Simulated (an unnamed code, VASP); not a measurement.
**SiMo3: VASP beside the unnamed code**

```xyz
8
Lattice="4.8333 0.0000 0.0000 0.0000 4.8333 0.0000 0.0000 0.0000 4.8333" Properties=species:S:1:pos:R:3 pbc="T T T"
Si    0.0000    0.0000    0.0000
Si    2.4166    2.4166    2.4166
Mo    1.2083    0.0000    2.4166
Mo    2.4166    3.6250    0.0000
Mo    3.6250    0.0000    2.4166
Mo    2.4166    1.2083    0.0000
Mo    0.0000    2.4166    3.6250
Mo    0.0000    2.4166    1.2083
```

Alike in both runs: functional LDA; k mesh 7 × 7 × 7; occupations fermi-dirac, width 0.1 eV; no spin polarisation.

The unnamed code relaxed the structure, and its values are those at the end. VASP's run is a single point on that final structure, the one shown.

```csv
,VASP,unnamed code
version,VASP 6.6.1,unnamed code
potentials or method,"VASP PAW LDA potentials, release 64 (Si, Mo_sv)",PAW plane waves
plane-wave cutoff (eV),520,420
valence electrons in the cell,92,92
```

|  | VASP | unnamed code | unnamed code less VASP |
| --- | --- | --- | --- |
| gap on the k mesh at the Fermi level (eV) | none | none | - |
| pressure (GPa) | 1.1 | 0.0 | -1.12 |

The unnamed code warns that its potentials were made for another functional, while VASP's fit it. LDA's correlation is that of Perdew and Zunger in VASP and of Perdew and Wang (1992) in the unnamed code. A gap of «none» marks a metal or a gap that the smearing closes.

Time and hardware:

- unnamed code: 18 s of wall time on 2 threads of an Arm Neoverse V2, started by `dft run input.yaml --threads 2 --pin off --max-ram 5632MiB --backend cpu --events-out ev --progress --plain --runs-dir out`.

Each time is that of a single run on a shared host, so it is rough. The unnamed code's time covers its whole relaxation, of 5 steps. The unnamed code was a development build. These times show the scale of the cost.
